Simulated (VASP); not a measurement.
# TiO (P-6m2) in VASP: single point with LDA+U

Aim: the single point of TiO with LDA+U.

All numbers are computed with VASP 6.6.1; they aren't measurements. Logs are shortened: lines on timing, memory, paths and dates and some standing lists are left out, and cuts for length are marked.

**1. The cell of the first run**

It takes space group P-6m2 (No. 187, hexagonal). The conventional cell has a = 3.009 Å, b = 3.009 Å, c = 2.937 Å, α = 90.00°, β = 90.00°, γ = 120.00°. Within 3.1 Å of Ti (site symmetry -6m2) lie 6 O at 2.27 Å and 8 Ti at 2.94 to 3.01 Å. O (site symmetry -6m2) has 6 Ti at 2.27 Å and 8 O at 2.94 to 3.01 Å within 3.1 Å.

**2. Single point, LDA+U**

Input file INCAR:

```
PREC = Accurate
ENCUT = 600
EDIFF = 1E-6
ISMEAR = 0
SIGMA = 0.05
LREAL = False
LASPH = True
NELM = 200
ALGO = Normal
ISIF = 2
LWAVE = False
LCHARG = True
LMAXMIX = 4
LDAU = True
LDAUTYPE = 2
LDAUL = 2 -1
LDAUU = 1 0
LDAUJ = 0 0
LDAUPRINT = 1
GGA = CA
LELF = True
LVHAR = True
NBANDS = 16
GGA_COMPAT = False
```

Input file KPOINTS:

```
Automatic mesh
0
Gamma
  7 7 6
```

Input file POSCAR:

```
TiO
1.0
    3.0094341500      0.0000000000      0.0000000000
   -1.5047170800      2.6062464300      0.0000000000
    0.0000000000      0.0000000000      2.9370586300
Ti O
1 1
Direct
    0.0000000000      0.0000000000      0.0000000000
    0.6666666667      0.3333333333      0.5000000000
```

Potentials or basis: VASP PAW LDA potentials, release 64 (Ti_sv, O).

Command:

```sh
cat potpaw_LDA.64/Ti_sv/POTCAR potpaw_LDA.64/O/POTCAR > POTCAR
mpirun -np 1 vasp_std > vasp.out
```

OUTCAR:

```text
PREC = Accurate
   ENCUT = 600
   EDIFF = 1E-6
   ISMEAR = 0
   LREAL = False
   LASPH = True
   NELM = 200
   ISIF = 2
   GGA = CA

 ion  position               nearest neighbor table
   1  0.000  0.000  0.000-   2 2.27   2 2.27   2 2.27   2 2.27   2 2.27   2 2.27
   2  0.667  0.333  0.500-   1 2.27   1 2.27   1 2.27   1 2.27   1 2.27   1 2.27

  LATTYP: Found a hexagonal cell.
 ALAT       =     3.0094341500
 C/A-ratio  =     0.9759504557

  Lattice vectors:

 A1 = (   3.0094341500,   0.0000000000,   0.0000000000)
 A2 = (  -1.5047170800,   2.6062464300,   0.0000000000)
 A3 = (   0.0000000000,   0.0000000000,   2.9370586300)

Analysis of symmetry for initial positions (statically):
=====================================================================
 Subroutine PRICEL returns:
 Original cell was already a primitive cell.

 Routine SETGRP: Setting up the symmetry group for a
 hexagonal supercell.

 Subroutine GETGRP returns: Found 12 space group operations
 (whereof 12 operations were pure point group operations)
 out of a pool of 24 trial point group operations.

The static configuration has the point symmetry D_3h.

Analysis of symmetry for dynamics (positions and initial velocities):
=====================================================================
 Subroutine PRICEL returns:
 Original cell was already a primitive cell.

 Routine SETGRP: Setting up the symmetry group for a
 hexagonal supercell.

 Subroutine GETGRP returns: Found 12 space group operations
 (whereof 12 operations were pure point group operations)
 out of a pool of 24 trial point group operations.

The dynamic configuration has the point symmetry D_3h.

 Subroutine INISYM returns: Found 12 space group operations
 (whereof 12 operations are pure point group operations),
 and found     1 'primitive' translations

----------------------------------------------------------------------------------------

                                     Primitive cell

  volume of cell :      23.0363

  direct lattice vectors                    reciprocal lattice vectors
     3.009434150  0.000000000  0.000000000     0.332288381  0.191846786  0.000000000
    -1.504717080  2.606246430  0.000000000     0.000000000  0.383693571  0.000000000
     0.000000000  0.000000000  2.937058630     0.000000000  0.000000000  0.340476690

  length of vectors
     3.009434150  3.009434157  2.937058630     0.383693572  0.383693571  0.340476690

  position of ions in fractional coordinates (direct lattice)
     0.000000000  0.000000000  0.000000000
     0.666666667  0.333333333  0.500000000

  ion indices of the primitive-cell ions
   primitive index   ion index
                 1           1
                 2           2

----------------------------------------------------------------------------------------

 KPOINTS: Automatic mesh

Automatic generation of k-mesh.
 Grid dimensions read from file:
 generate k-points for:    7    7    6

 Generating k-lattice:

  Cartesian coordinates                     Fractional coordinates (reciprocal lattice)
     0.047469769  0.027406684  0.000000000     0.142857143  0.000000000  0.000000000
     0.000000000  0.054813367  0.000000000     0.000000000  0.142857143  0.000000000
     0.000000000  0.000000000  0.056746115     0.000000000  0.000000000  0.166666667

  Length of vectors
     0.054813367  0.054813367  0.056746115

  Shift w.r.t. Gamma in fractional coordinates (k-lattice)
     0.000000000  0.000000000  0.000000000

 Subroutine IBZKPT returns following result:
 ===========================================

[... 36 lines left out ...]
   NGXF,Y,Z  is equivalent  to a cutoff of  26.52, 26.52, 27.17 a.u.
 SYSTEM =  unknown system
   PREC   = accura    normal or accurate (medium, high low for compatibility)
   ISTART =      0    job   : 0-new  1-cont  2-samecut
   ICHARG =      2    charge: 1-file 2-atom 10-const
   ISPIN  =      1    spin polarized calculation?
   LNONCOLLINEAR =      F non collinear calculations
   LSORBIT =      F    spin-orbit coupling
   LASPH  =      T    aspherical Exc in radial PAW
   ENCUT  =  600.0 eV  44.10 Ry    6.64 a.u.   6.01  6.01  5.87*2*pi/ulx,y,z
   NELM   =    200;   NELMIN=  2; NELMDL= -5     # of ELM steps
   EDIFF  = 0.1E-05   stopping-criterion for ELM
   LREAL  =      F    real-space projection
   EDIFFG = 0.1E-04   stopping-criterion for IOM
   NSW    =      0    number of steps for IOM
   IBRION =     -1    ionic relax: 0-MD 1-quasi-New 2-CG
   NFREE  =      0    steps in history (QN), initial steepest desc. (CG)
   ISIF   =      2    stress and relaxation
   ISYM   =      2    0-nonsym 1-usesym 2-fastsym
   POTIM  = 0.5000    time-step for ionic-motion
   TEBEG  =    0.0;   TEEND  =   0.0 temperature during run
   PSTRESS=    0.0 pullay stress
   NELECT =      18.0000    total number of electrons
   NUPDOWN=      -1.0000    fix difference up-down
   EMIN   =  10.00;   EMAX   =-10.00  energy-range for DOS
   EFERMI =   0.00;   METHOD = LEGACY
   ISMEAR =     0;   SIGMA  =   0.05  broadening in eV -4-tet -1-fermi 0-gaus
   EFERMI_NEDOS =   21; number of points for ismear=-14 and -15
   IALGO  =     38    algorithm
   IMIX   =      4    mixing-type and parameters
     AMIX     =   0.40;   BMIX     =  1.00
     AMIX_MAG =   1.60;   BMIX_MAG =  1.00
  volume/ion in A,a.u.               =      11.52        77.73
  Fermi-wavevector in a.u.,A,eV,Ry     =   1.507861  2.849444 30.934822  2.273645
  Thomas-Fermi vector in A             =   2.618391
   LORBIT       =      0    0 simple, 1 ext, 2 COOP (PROOUT), +10 PAW based schemes
 LDA+U is selected, type is set to LDAUTYPE =  2
   angular momentum for each species LDAUL =     2   -1
   U (eV)           for each species LDAUU =   1.0  0.0
   J (eV)           for each species LDAUJ =   0.0  0.0
   GGA     = CA    functional components
   LHFCALC =     F    Hartree Fock is set to
   AEXX    =    0.0000 exact exchange contribution
   IVDW    =     0    specifies the selected vdW correction
   LEPSILON=     F    determine dielectric tensor
   LRPA    =     F    only Hartree local field effects (RPA)
 non-spin polarized calculation
 Gauss-broadening in eV      SIGMA  =   0.05
  energy-cutoff  :      600.00
  volume of cell :       23.04
 maximum number of plane-waves:       790
   NGX = 13   NGY = 13   NGZ = 11

atom =   1  type =  1  l = 2

 onsite density matrix

spin component  1

  0.2359  0.0000  0.0000 -0.0000 -0.0000
  0.0000  0.0918 -0.0000 -0.0000 -0.0000
  0.0000 -0.0000  0.2999  0.0000  0.0000
 -0.0000 -0.0000  0.0000  0.0918  0.0000
 -0.0000 -0.0000  0.0000  0.0000  0.2359

spin component  2

  0.2359  0.0000  0.0000 -0.0000 -0.0000
  0.0000  0.0918 -0.0000 -0.0000 -0.0000
  0.0000 -0.0000  0.2999  0.0000  0.0000
 -0.0000 -0.0000  0.0000  0.0918  0.0000
 -0.0000 -0.0000  0.0000  0.0000  0.2359

 occupancies and eigenvectors

  o =  0.0918  v =  0.0000  0.3789 -0.0000  0.9255 -0.0000  0.0000  0.0000  0.0000  0.0000  0.0000      0.0000  0.0000  0.0000  0.0000  0.0000  0.0000  0.0000  0.0000  0.0000  0.0000
  o =  0.0918  v =  0.0000  0.0000  0.0000  0.0000  0.0000  0.0000  0.3789 -0.0000  0.9255 -0.0000      0.0000  0.0000  0.0000  0.0000  0.0000  0.0000  0.0000  0.0000  0.0000  0.0000
  o =  0.0918  v = -0.0000  0.9255 -0.0000 -0.3789  0.0000  0.0000  0.0000  0.0000  0.0000  0.0000      0.0000  0.0000  0.0000  0.0000  0.0000  0.0000  0.0000  0.0000  0.0000  0.0000
  o =  0.0918  v =  0.0000  0.0000  0.0000  0.0000  0.0000 -0.0000  0.9255 -0.0000 -0.3789  0.0000      0.0000  0.0000  0.0000  0.0000  0.0000  0.0000  0.0000  0.0000  0.0000  0.0000
  o =  0.2359  v =  0.0000  0.0000  0.0000  0.0000  0.0000 -0.9490  0.0000  0.0000 -0.0000 -0.3152      0.0000  0.0000  0.0000  0.0000  0.0000  0.0000  0.0000  0.0000  0.0000  0.0000
  o =  0.2359  v = -0.9490  0.0000  0.0000 -0.0000 -0.3152  0.0000  0.0000  0.0000  0.0000  0.0000      0.0000  0.0000  0.0000  0.0000  0.0000  0.0000  0.0000  0.0000  0.0000  0.0000
  o =  0.2359  v =  0.0000  0.0000  0.0000  0.0000  0.0000  0.3152  0.0000  0.0000 -0.0000 -0.9490      0.0000  0.0000  0.0000  0.0000  0.0000  0.0000  0.0000  0.0000  0.0000  0.0000
  o =  0.2359  v =  0.3152  0.0000  0.0000 -0.0000 -0.9490  0.0000  0.0000  0.0000  0.0000  0.0000      0.0000  0.0000  0.0000  0.0000  0.0000  0.0000  0.0000  0.0000  0.0000  0.0000
  o =  0.2999  v = -0.0000 -0.0000 -1.0000 -0.0000 -0.0000  0.0000  0.0000  0.0000  0.0000  0.0000      0.0000  0.0000  0.0000  0.0000  0.0000  0.0000  0.0000  0.0000  0.0000  0.0000
  o =  0.2999  v =  0.0000  0.0000  0.0000  0.0000  0.0000 -0.0000 -0.0000 -1.0000 -0.0000 -0.0000      0.0000  0.0000  0.0000  0.0000  0.0000  0.0000  0.0000  0.0000  0.0000  0.0000

 number of electron      18.0000003 magnetization

 Free energy of the ion-electron system (eV)
  ---------------------------------------------------
  ext. energy  EPLUGINS =         0.00000000
  ---------------------------------------------------
  free energy    TOTEN  =       -18.29491583 eV

  energy without entropy =      -18.29458739  energy(sigma->0) =      -18.29475161

 E-fermi :   9.0049     XC(G=0): -12.3421

 val. band max:        8.9846554949   @ k =   0.0000   0.0000   0.3333
 cond. band min:       9.0914932750   @ k =   0.0000   0.0000   0.3333
 fundamental gap:      0.1068377801
 Fermi energy:         9.0049258540

 k-point     1 :       0.0000    0.0000    0.0000
  band No.  band energies     occupation
      1     -48.5426      2.00000
      2     -25.1317      2.00000
      3     -24.8955      2.00000
      4     -24.8955      2.00000
      5     -11.5363      2.00000
      6       3.8618      2.00000
[... 433 lines left out ...]
      3     -25.1906      2.00000
      4     -25.0818      2.00000
      5     -10.5567      2.00000
      6       1.7858      2.00000
[... 8 lines left out ...]
     15      18.4417      0.00000
     16      20.8950      0.00000

 [... further k-points ...]

------------------------ aborting loop because EDIFF is reached ----------------------------------------

  FORCE on cell =-STRESS in cart. coord.  units (eV):
  Direction    XX          YY          ZZ          XY          YZ          ZX
  --------------------------------------------------------------------------------------
  -------------------------------------------------------------------------------------
  Total       -5.3879841     -5.3879841     -5.0182244      0.0000000      0.0000000      0.0000000
  in kB     -374.7347359   -374.7347373   -349.0179148      0.0000007      0.0000000      0.0000000
  external PRESSURE =    -366.1624626 kB  Pullay stress =       0.0000000 kB

 VOLUME and BASIS-vectors are now :
 -----------------------------------------------------------------------------
  energy-cutoff  :      600.00
  volume of cell :       23.04
      direct lattice vectors                 reciprocal lattice vectors
     3.009434150  0.000000000  0.000000000     0.332288381  0.191846786  0.000000000
    -1.504717080  2.606246430  0.000000000     0.000000000  0.383693571  0.000000000
     0.000000000  0.000000000  2.937058630     0.000000000  0.000000000  0.340476690

 POSITION                                       TOTAL-FORCE (eV/Angst)
 -----------------------------------------------------------------------------------
      0.00000      0.00000      0.00000        -0.000000      0.000000      0.000000
      1.50472      0.86875      1.46853         0.000000     -0.000000      0.000000
 -----------------------------------------------------------------------------------
    total drift:                                0.000000      0.000000      0.000000

  FREE ENERGIE OF THE ION-ELECTRON SYSTEM (eV)
  ---------------------------------------------------
  free  energy   TOTEN  =       -18.2949158282 eV

  energy  without entropy=      -18.2945873916  energy(sigma->0) =      -18.29475161
```

Wall time 8.5 s (1 thread of Intel Xeon (Emerald Rapids), shared host); peak memory 0.13 GiB.

What came out:

```yaml
Free_energy: -18.2949 eV
Pressure: -36.6 GPa
Band_gap_on_the_k_mesh: zero (filled and empty bands overlap)
```

Levels at points of the mesh, in eV from the Fermi level:
| k point | band 6 | band 7 | band 8 | band 9 | band 10 | band 11 | band 12 | band 13 |
| --- | --- | --- | --- | --- | --- | --- | --- | --- |
| (0.00, 0.00, 0.00) | -5.14 | -5.14 | -4.85 | -2.49 | 0.30 | 1.27 | 1.27 | 1.68 |
| (0.00, 0.00, 0.50) | -8.39 | -4.81 | -4.81 | -0.03 | -0.03 | 0.68 | 1.45 | 1.45 |

Eigenvalues of the final occupation matrices:
```tsv
site	spin	trace	eigenvalues
site 1 d	1	0.96	0.09 0.09 0.24 0.24 0.30
site 1 d	2	0.96	0.09 0.09 0.24 0.24 0.30
```

Caveat: the cell stands under tension; U without spin polarisation on a metal has little footing.

The gap in the log of VASP goes by the Fermi energy; the results here count the filled bands.